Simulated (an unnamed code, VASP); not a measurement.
## BaSi12: VASP beside the unnamed code

File INCAR:

```
ALGO = Normal
EDIFF = 1E-6
EDIFFG = -0.04
ENCUT = 600
GGA = PE
IBRION = 2
ISIF = 3
ISMEAR = 0
LASPH = T
LCHARG = F
LREAL = F
LWAVE = F
NELM = 60
NSW = 90
PREC = Accurate
SIGMA = 0.1
```

KPOINTS

```
k-points
0
Gamma
  3 3 6
```

Contents of POSCAR:

```
BaSi12
1.0
    8.5463443800      0.0000000000      0.0000000000
   -4.2731721900      7.4013513400      0.0000000000
    0.0000000000      0.0000000000      3.2370064200
Ba Si
1 12
Direct
    0.0000000000      0.0000000000      0.5000000000
    0.8502730400      0.5388260200      0.7830020200
    0.6885529800      0.5388260200      0.2169979800
    0.3114470200      0.8502730400      0.2169979800
    0.6885529800      0.1497269600      0.7830020200
    0.1497269600      0.6885529800      0.7830020200
    0.5388260200      0.6885529800      0.2169979800
    0.4611739800      0.1497269600      0.2169979800
    0.3114470200      0.4611739800      0.7830020200
    0.1497269600      0.4611739800      0.2169979800
    0.5388260200      0.8502730400      0.7830020200
    0.8502730400      0.3114470200      0.2169979800
    0.4611739800      0.3114470200      0.7830020200
```

Input for the unnamed code:

```yaml
crystal:
  lattice:
    - [8.54634438, 0.0, 0.0]
    - [-4.27317219, 7.40135134, 0.0]
    - [0.0, 0.0, 3.23700642]
  atoms:
    - { symbol: Ba, position: [0.0, 0.0, 0.5] }
    - { symbol: Si, position: [0.85027304, 0.53882602, 0.78300202] }
    - { symbol: Si, position: [0.68855298, 0.53882602, 0.21699798] }
    - { symbol: Si, position: [0.31144702, 0.85027304, 0.21699798] }
    - { symbol: Si, position: [0.68855298, 0.14972696, 0.78300202] }
    - { symbol: Si, position: [0.14972696, 0.68855298, 0.78300202] }
    - { symbol: Si, position: [0.53882602, 0.68855298, 0.21699798] }
    - { symbol: Si, position: [0.46117398, 0.14972696, 0.21699798] }
    - { symbol: Si, position: [0.31144702, 0.46117398, 0.78300202] }
    - { symbol: Si, position: [0.14972696, 0.46117398, 0.21699798] }
    - { symbol: Si, position: [0.53882602, 0.85027304, 0.78300202] }
    - { symbol: Si, position: [0.85027304, 0.31144702, 0.21699798] }
    - { symbol: Si, position: [0.46117398, 0.31144702, 0.78300202] }
basis:
  ecutwfc: 420
kpoints:
  mp_grid: { grid: [3, 3, 6] }
hamiltonian:
  xc: pbe
scf:
  occupations: { method: gaussian, width: 0.1 }
  lower_state_search: "off"
output:
  forces: true
  stress: true
  eigenvalues: true
relax:
  adjacent_minimum: "off"
  f_tol: 0.04
  max_steps: 70
  cell: { stress_tol: 0.4 }
```

Alike in both runs: task relaxation of cell and atoms; functional PBE; k mesh 3 × 3 × 6; occupations gaussian, width 0.1 eV; no spin polarisation.

|  | VASP | unnamed code |
| --- | --- | --- |
| version | VASP 6.6.1 | unnamed code |
| potentials or method | VASP PAW PBE potentials, release 64 (Ba_sv, Si), cutoff 600 eV | scalar-relativistic, plane waves, PAW |
| valence electrons in the cell | 58 | 58 |

|  | VASP | unnamed code | unnamed code less VASP |
| --- | --- | --- | --- |
| gap on the k mesh at the Fermi level, each at its own relaxed structure (eV) | none | none | - |
| relaxed volume (Å³/atom) | 20.20 | 20.14 | -0.057 |
| relaxed cell length with the largest relative difference (Å) | 3.835 | 3.847 | +0.0123 |

A gap of «none» marks a metal or a gap that the smearing closes.

Neither program's run includes spin-orbit coupling. Noted on VASP's run: the volume moved by over 15 %.

Cost of the runs:

- unnamed code: 101 s of wall time on 1 thread of an Arm Neoverse V2, started by `dft run input.yaml --threads 1 --pin off --max-ram 2560MiB --backend cpu --events-out ev --progress --plain --runs-dir out`.

Each run was timed once on a host shared with other jobs, which can slow it. The unnamed code's time covers its whole relaxation, of 10 steps. The unnamed code was a development build. These times show the scale of the cost.
